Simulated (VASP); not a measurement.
# Si2SnB3 in VASP: further runs, part 2 of 2

VASP 6.6.1. The steps go on from the part before.

## (3) Single point, PBE

INCAR

```
SYSTEM = Si2SnB3
ALGO = Normal
EDIFF = 1E-7
ENCUT = 520
GGA = PE
ISIF = 2
ISMEAR = 0
LASPH = .TRUE.
LCHARG = .FALSE.
LREAL = .FALSE.
LWAVE = .FALSE.
NBANDS = 24
NELM = 60
PREC = Accurate
SIGMA = 0.1
```

KPOINTS

```
k-points
0
G
  6 6 10
  0 0 0
```

POSCAR

```
Si2SnB3
1.0
    3.4069772917     -4.1467443586      0.0000000000
    3.4069772917      4.1467443586      0.0000000000
    0.0000000000      0.0000000000      2.9070970418
Si Sn B
2 1 3
Direct
    0.5000000000      0.0000000000      0.5000000000
    0.0000000000      0.5000000000      0.5000000000
    0.5000000000      0.5000000000      0.0000000000
    0.1056420176      0.8943579824      0.5000000000
    0.8943579824      0.1056420176      0.5000000000
    0.0000000000      0.0000000000      0.0000000000
```

Potentials or basis: VASP PAW PBE potentials, release 64 (Si, Sn_d, B).

Launch:

```console
$ cat potpaw_PBE.64/Si/POTCAR potpaw_PBE.64/Sn_d/POTCAR potpaw_PBE.64/B/POTCAR > POTCAR
$ mpirun -np 1 vasp_std > vasp.out
```

It took 61 s on 1 thread of AMD EPYC 9R45 (Zen 5), shared host; peak memory 0.26 GiB.

The run converged. Its results:

```yaml
Free_energy: -32.0901 eV
Pressure: 0.0 GPa
Largest_force: 0.005 eV/Å
Band_gap_on_the_k_mesh: zero (an odd number of electrons rules out a gap without spin polarisation)
```

Forces on the atoms (eV/Å):
```
Si   0.000  0.000  0.000
Si   0.000  0.000  0.000
Sn   0.000  0.000  0.000
B    0.000 -0.005  0.000
B    0.000  0.005  0.000
B    0.000  0.000  0.000
```

Levels at points of the mesh, in eV from the Fermi level:
| k point | band 13 | band 14 | band 15 | band 16 | band 17 | band 18 |
| --- | --- | --- | --- | --- | --- | --- |
| (0.00, 0.00, 0.00) | -3.38 | -2.15 | 1.16 | 2.99 | 3.93 | 4.31 |
| (0.50, 0.00, 0.00) | -3.21 | -2.11 | 0.20 | 0.80 | 3.45 | 3.92 |
| (0.50, 0.50, 0.00) | -2.59 | -1.63 | 0.63 | 0.70 | 2.29 | 2.52 |
| (0.00, 0.00, 0.50) | -3.69 | -2.59 | -2.27 | -1.31 | -0.19 | 0.13 |
| (0.50, 0.00, 0.50) | -3.24 | -2.98 | -2.28 | -0.74 | 0.13 | 0.50 |
| (0.50, 0.50, 0.50) | -4.14 | -3.04 | -1.05 | -0.98 | 1.86 | 2.35 |

Caveat: spin-orbit coupling is left out, which moves the levels of the heavy elements; an odd number of electrons without spin polarisation forces a metal; a magnetic or distorted state may lie lower.

## (4) Single point, PBE

This run uses another cell than the first one, of 13.61 Å³/atom.

INCAR

```
ALGO     = Normal         # electronic algorithm
EDIFF    = 1E-6           # SCF threshold, eV
ENCUT    = 500            # plane-wave cutoff, eV
GGA      = PE             # functional
GGA_COMPAT= False        
ISIF     = 2              # what is computed and relaxed
ISMEAR   = 0              # smearing method
LASPH    = True           # aspherical terms in the spheres
LCHARG   = False          # write CHGCAR
LREAL    = False          # projectors in reciprocal space
LWAVE    = False          # write WAVECAR
NBANDS   = 24             # bands
NELM     = 120            # most SCF steps
PREC     = Accurate       # precision mode
SIGMA    = 0.1            # smearing width, eV
```

KPOINTS

```
k-points
0
Gamma
  6 6 2
```

POSCAR

```
Si2SnB3
1.0
    1.7507619457     -2.8998207269      0.0000000000
    1.7507619457      2.8998207269      0.0000000000
    0.0000000000      0.0000000000      8.0411567412
Si Sn B
2 1 3
Direct
    0.0000000000      0.0000000000      0.2104017895
    0.0000000000      0.0000000000      0.7895982105
    0.5000000000      0.5000000000      0.5000000000
    0.0000000000      0.5000000000      0.0000000000
    0.5000000000      0.0000000000      0.0000000000
    0.5000000000      0.5000000000      0.0000000000
```

Potentials or basis: VASP PAW PBE potentials, release 64 (Si, Sn_d, B).

Launch:

```console
$ cat potpaw_PBE.64/Si/POTCAR potpaw_PBE.64/Sn_d/POTCAR potpaw_PBE.64/B/POTCAR > POTCAR
$ mpirun -np 1 vasp_std > vasp.out
```

OUTCAR:

```text
EDIFF = 1E-6
   ENCUT = 500
   GGA = PE
   ISIF = 2
   ISMEAR = 0
   LASPH = True
   LREAL = False
   NELM = 120
   PREC = Accurate

 ion  position               nearest neighbor table
   1  0.000  0.000  0.210-   4 2.39   5 2.39   4 2.39   5 2.39   6 2.43   6 2.43   3 2.91   3 2.91

   2  0.000  0.000  0.790-   4 2.39   5 2.39   4 2.39   5 2.39   6 2.43   6 2.43   3 2.91   3 2.91

[... 862 lines left out ...]
  --------------------------------------------------------------------------------------
  -------------------------------------------------------------------------------------
  Total        0.0281671     -0.0081636     -0.0488711     -0.0000000      0.0000000      0.0000000
  in kB        0.5527202     -0.1601939     -0.9589947     -0.0000000      0.0000000      0.0000000
  external PRESSURE =      -0.1888228 kB  Pullay stress =       0.0000000 kB

 VOLUME and BASIS-vectors are now :
 -----------------------------------------------------------------------------
  energy-cutoff  :      500.00
  volume of cell :       81.65
      direct lattice vectors                 reciprocal lattice vectors
     1.750761946 -2.899820727  0.000000000     0.285589941 -0.172424452  0.000000000
     1.750761946  2.899820727  0.000000000     0.285589941  0.172424452  0.000000000
     0.000000000  0.000000000  8.041156741     0.000000000  0.000000000  0.124360217

 POSITION                                       TOTAL-FORCE (eV/Angst)
 -----------------------------------------------------------------------------------
      0.00000      0.00000      1.69187         0.000000      0.000000     -0.004489
      0.00000      0.00000      6.34928        -0.000000      0.000000      0.004489
      1.75076      0.00000      4.02058        -0.000000      0.000000      0.000000
      0.87538      1.44991      0.00000        -0.000000      0.000000      0.000000
      0.87538     -1.44991      0.00000        -0.000000     -0.000000      0.000000
      1.75076      0.00000      0.00000        -0.000000      0.000000      0.000000
 -----------------------------------------------------------------------------------
    total drift:                                0.000000      0.000000      0.000000

  FREE ENERGIE OF THE ION-ELECTRON SYSTEM (eV)
  ---------------------------------------------------
  free  energy   TOTEN  =       -31.4866674436 eV

  energy  without entropy=      -31.4821288030  energy(sigma->0) =      -31.48439812
```

It took 97 s on 1 thread of Intel Xeon 8481C, shared host; peak memory 0.22 GiB.

What came out:

| Item | Value |
| --- | --- |
| Free energy | -31.4867 eV |
| Pressure | 0.0 GPa |
| Largest force | 0.004 eV/Å |
| Band gap on the k mesh | zero (an odd number of electrons rules out a gap without spin polarisation) |

Forces on the atoms (eV/Å):
```
Si   0.000  0.000 -0.004
Si   0.000  0.000  0.004
Sn   0.000  0.000  0.000
B    0.000  0.000  0.000
B    0.000  0.000  0.000
B    0.000  0.000  0.000
```

Stress tensor (GPa, compression positive):
```
 0.06  0.00  0.00
 0.00 -0.02  0.00
 0.00  0.00 -0.10
```

Caveat: the k points lie up to 0.39 Å⁻¹ apart, too coarse for converged energies and pressures of a metal; spin-orbit coupling is left out, which moves the levels of the heavy elements; an odd number of electrons without spin polarisation forces a metal; a magnetic or distorted state may lie lower.

## (5) Overview

```tsv
cell	k mesh	cutoff (eV)	smearing	gap on the mesh (eV)	pressure (GPa)
a = 5.342, b = 5.342, c = 2.925 Å, angles 90.0, 90.0, 79.2°, 6 atoms, atomic positions A	3 × 3 × 5	520	gaussian 0.2 eV	none	0.1
a = 5.367, b = 5.367, c = 2.907 Å, angles 90.0, 90.0, 101.2°, 6 atoms, atomic positions B	6 × 6 × 10	520	gaussian 0.1 eV	none	0.0
a = 3.387, b = 3.387, c = 8.041 Å, angles 90.0, 90.0, 117.8°, 6 atoms, atomic positions C	6 × 6 × 2	500	gaussian 0.1 eV	none	0.0
```

Alike in all rows: task single point; level PBE; potentials or basis VASP PAW PBE potentials, release 64 (Si, Sn_d, B); no spin polarisation.

Caveats: some runs use coarse meshes; spin-orbit coupling is left out, which moves the levels of the heavy elements; an odd number of electrons without spin polarisation forces a metal; a magnetic or distorted state may lie lower.

Total energies depend on the potentials used, so only differences within one code and one set of settings carry meaning.
